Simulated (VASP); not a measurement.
# WSe2 in VASP: single point with PBEsol+D3(BJ)

Aim: the single point of WSe2 with PBEsol+D3(BJ).

Everything below comes from runs of VASP 6.6.1. Logs are shortened: lines on timing, memory, paths and dates and some standing lists are left out, and cuts for length are marked.

## Step 1: The cell of the first run

The cell holds a slab with vacuum, 3 atoms: a = 3.240 Å, b = 3.240 Å, c = 25.290 Å, α = 90.00°, β = 90.00°, γ = 120.00°.

## Step 2: Single point, PBEsol+D3(BJ)

Contents of INCAR:

```
PREC = Accurate
ENCUT = 400
EDIFF = 1E-6
ISMEAR = 0
SIGMA = 0.04
LREAL = F
LASPH = T
NELM = 120
ALGO = Normal
ISIF = 2
LWAVE = F
LCHARG = F
LDIPOL = T
IDIPOL = 3
DIPOL = 0.5 0.5 0.615
GGA = PS
IVDW = 12
NBANDS = 20
GGA_COMPAT = F
NELMDL = -8
```

Contents of KPOINTS:

```
regular mesh
0
Gamma
  12 12 1
```

Contents of POSCAR:

```
WSe2
1.0
    3.2404359968      0.0000000000      0.0000000000
   -1.6202179984      2.8062998926      0.0000000000
    0.0000000000      0.0000000000     25.2898156247
Se W
2 1
Direct
    0.6666666667      0.3333333333      0.5465894916
    0.6666666667      0.3333333333      0.6824247078
    0.3333333333      0.6666666667      0.6161668417
```

Potentials or basis: VASP PAW PBE potentials, release 64 (Se, W_sv).

The run is started by

```
$ cat potpaw_PBE.64/Se/POTCAR potpaw_PBE.64/W_sv/POTCAR > POTCAR
$ mpirun -np 1 vasp_std > vasp.out
```

OUTCAR:

```text
PREC = Accurate
   ENCUT = 400
   EDIFF = 1E-6
   ISMEAR = 0
   LREAL = F
   LASPH = T
   NELM = 120
   ISIF = 2
   GGA = PS
   IVDW = 12
   NELMDL = -8
 IVDW          = 12

 ion  position               nearest neighbor table
   1  0.667  0.333  0.547-   3 2.57   3 2.57   3 2.57
   2  0.667  0.333  0.682-   3 2.51   3 2.51   3 2.51
   3  0.333  0.667  0.616-   2 2.51   2 2.51   2 2.51   1 2.57   1 2.57   1 2.57

  LATTYP: Found a hexagonal cell.
 ALAT       =     3.2404359968
 C/A-ratio  =     7.8044484291

  Lattice vectors:

 A1 = (   3.2404359968,   0.0000000000,   0.0000000000)
 A2 = (  -1.6202179984,   2.8062998926,   0.0000000000)
 A3 = (   0.0000000000,   0.0000000000,  25.2898156247)

Analysis of symmetry for initial positions (statically):
=====================================================================
 Subroutine PRICEL returns:
 Original cell was already a primitive cell.

 Routine SETGRP: Setting up the symmetry group for a
 hexagonal supercell.

 Subroutine GETGRP returns: Found  6 space group operations
 (whereof  6 operations were pure point group operations)
 out of a pool of 24 trial point group operations.

The static configuration has the point symmetry C_3v.

Analysis of symmetry for dynamics (positions and initial velocities):
=====================================================================
 Subroutine PRICEL returns:
 Original cell was already a primitive cell.

 Routine SETGRP: Setting up the symmetry group for a
 hexagonal supercell.

 Subroutine GETGRP returns: Found  6 space group operations
 (whereof  6 operations were pure point group operations)
 out of a pool of 24 trial point group operations.

The dynamic configuration has the point symmetry C_3v.

 Subroutine INISYM returns: Found  6 space group operations
 (whereof  6 operations are pure point group operations),
 and found     1 'primitive' translations

----------------------------------------------------------------------------------------

                                     Primitive cell

  volume of cell :     229.9764

  direct lattice vectors                    reciprocal lattice vectors
     3.240435997  0.000000000  0.000000000     0.308600448  0.178170552  0.000000000
    -1.620217998  2.806299893  0.000000000     0.000000000  0.356341103  0.000000000
[... 85 lines left out ...]
   IBRION =     -1    ionic relax: 0-MD 1-quasi-New 2-CG
   NFREE  =      0    steps in history (QN), initial steepest desc. (CG)
   ISIF   =      2    stress and relaxation
   ISYM   =      2    0-nonsym 1-usesym 2-fastsym
   POTIM  = 0.5000    time-step for ionic-motion
   TEBEG  =    0.0;   TEEND  =   0.0 temperature during run
   PSTRESS=    0.0 pullay stress
   NELECT =      26.0000    total number of electrons
   NUPDOWN=      -1.0000    fix difference up-down
   EMIN   =  10.00;   EMAX   =-10.00  energy-range for DOS
   EFERMI =   0.00;   METHOD = LEGACY
   ISMEAR =     0;   SIGMA  =   0.04  broadening in eV -4-tet -1-fermi 0-gaus
   EFERMI_NEDOS =   21; number of points for ismear=-14 and -15
   IALGO  =     38    algorithm
   IMIX   =      4    mixing-type and parameters
     AMIX     =   0.40;   BMIX     =  1.00
     AMIX_MAG =   1.60;   BMIX_MAG =  1.00
  volume/ion in A,a.u.               =      76.66       517.32
  Fermi-wavevector in a.u.,A,eV,Ry     =   0.791598  1.495904  8.525791  0.626628
  Thomas-Fermi vector in A             =   1.897170
   LORBIT       =      0    0 simple, 1 ext, 2 COOP (PROOUT), +10 PAW based schemes
   GGA     = PS    functional components
   LHFCALC =     F    Hartree Fock is set to
   AEXX    =    0.0000 exact exchange contribution
   IVDW    =    12    specifies the selected vdW correction
   LEPSILON=     F    determine dielectric tensor
   LRPA    =     F    only Hartree local field effects (RPA)
 non-spin polarized calculation
 Gauss-broadening in eV      SIGMA  =   0.04
  energy-cutoff  :      400.00
  volume of cell :      229.98
 maximum number of plane-waves:      4196
 NGX is ok and might be reduce to    24
   NGX = 11   NGY = 11   NGZ = 83

 dipolmoment           0.000000      0.000000     -0.001069 electrons x Angstroem

 number of electron      26.0000001 magnetization

 dipolmoment           0.000000      0.000000      0.003185 electrons x Angstroem

 Free energy of the ion-electron system (eV)
  ---------------------------------------------------
  ext. energy  EPLUGINS =         0.00000000
  ---------------------------------------------------
  free energy    TOTEN  =       -23.18515959 eV

  energy without entropy =      -23.18515959  energy(sigma->0) =      -23.18515959

 E-fermi :  -1.7908     XC(G=0):  -3.2590

 val. band max:       -2.1825142616   @ k =   0.3333   0.3333   0.0000
 cond. band min:      -0.6745136672   @ k =   0.1667   0.1667   0.0000
 fundamental gap:      1.5080005944
 Fermi energy:        -1.7907557531

 k-point     1 :       0.0000    0.0000    0.0000
  band No.  band energies     occupation
      1     -76.1363      2.00000
      2     -40.4103      2.00000
      3     -40.2192      2.00000
      4     -40.2192      2.00000
      5     -17.0763      2.00000
      6     -15.8869      2.00000
[... 426 lines left out ...]
     19       4.4273      0.00000
     20       6.4584      0.00000

------------------------ aborting loop because EDIFF is reached ----------------------------------------

 vacuum level on the upper side and lower side of the slab       (xc-potential included)         0.022        -0.040

 Edisp (eV)   -0.87136

 E8    (eV) :    -0.6077

  FORCE on cell =-STRESS in cart. coord.  units (eV):
  Direction    XX          YY          ZZ          XY          YZ          ZX
  --------------------------------------------------------------------------------------
  -------------------------------------------------------------------------------------
  Total      -0.62484    -0.62484    -1.96503     0.00000     0.00000    -0.00000
  in kB      -4.35305    -4.35305   -13.68981     0.00000     0.00000    -0.00000
  external pressure =       -7.47 kB  Pullay stress =        0.00 kB

 VOLUME and BASIS-vectors are now :
 -----------------------------------------------------------------------------
  energy-cutoff  :      400.00
  volume of cell :      229.98
      direct lattice vectors                 reciprocal lattice vectors
     3.240435997  0.000000000  0.000000000     0.308600448  0.178170552  0.000000000
    -1.620217998  2.806299893  0.000000000     0.000000000  0.356341103  0.000000000
     0.000000000  0.000000000 25.289815625     0.000000000  0.000000000  0.039541609

 POSITION                                       TOTAL-FORCE (eV/Angst)
 -----------------------------------------------------------------------------------
      1.62022      0.93543     13.82315         0.000000     -0.000000      1.136265
      1.62022      0.93543     17.25840         0.000000     -0.000000      0.039114
     -0.00000      1.87087     15.58275        -0.000000      0.000000     -1.175379
 -----------------------------------------------------------------------------------
    total drift:                                0.000000     -0.000000      0.000093

  FREE ENERGIE OF THE ION-ELECTRON SYSTEM (eV)
  ---------------------------------------------------
  free  energy   TOTEN  =       -24.0565237163 eV

  energy  without entropy=      -24.0565237163  energy(sigma->0) =      -24.05652372

 vacuum level on the upper side and lower side of the slab         2.907         2.843
```

OSZICAR:

```text
N       E                     dE             d eps       ncg     rms          rms(c)
DAV:   1     0.152446451909E+03    0.15245E+03   -0.11991E+04   928   0.826E+02
DAV:   2    -0.106947815743E+02   -0.16314E+03   -0.15887E+03  1056   0.208E+02
DAV:   3    -0.239941429940E+02   -0.13299E+02   -0.13220E+02  1028   0.585E+01
[... 18 lines left out ...]
DAV:  22    -0.231851460520E+02   -0.31357E-04   -0.96878E-07   788   0.279E-03    0.606E-04
DAV:  23    -0.231851539509E+02   -0.78989E-05   -0.18218E-07   756   0.132E-03    0.494E-04
DAV:  24    -0.231851580333E+02   -0.40823E-05   -0.12940E-07   672   0.105E-03    0.355E-04
DAV:  25    -0.231851591484E+02   -0.11152E-05   -0.27818E-08   628   0.505E-04    0.124E-04
DAV:  26    -0.231851595903E+02   -0.44185E-06   -0.11725E-08   572   0.251E-04
   1 F= -.24056524E+02 E0= -.24056524E+02  d E =-.688470E-45
```

It took 99 s on 1 thread of Intel Xeon (Emerald Rapids), shared host; peak memory 0.33 GiB.

What came out:

```yaml
Free_energy: -24.0565 eV
Largest_force: 1.175 eV/Å
Band_gap_on_the_k_mesh: 1.51 eV (least direct gap 1.89 eV)
Dispersion_energy_per_atom: -0.290 eV
```

Forces in eV/Å, atoms in the order of the input:
```
Se   0.000  0.000  1.136
Se   0.000  0.000  0.039
W    0.000  0.000 -1.175
```

Caveat: the PAW data sets were made with another functional, which shifts forces and pressure a little; spin-orbit coupling is left out, which moves the levels of the heavy elements.
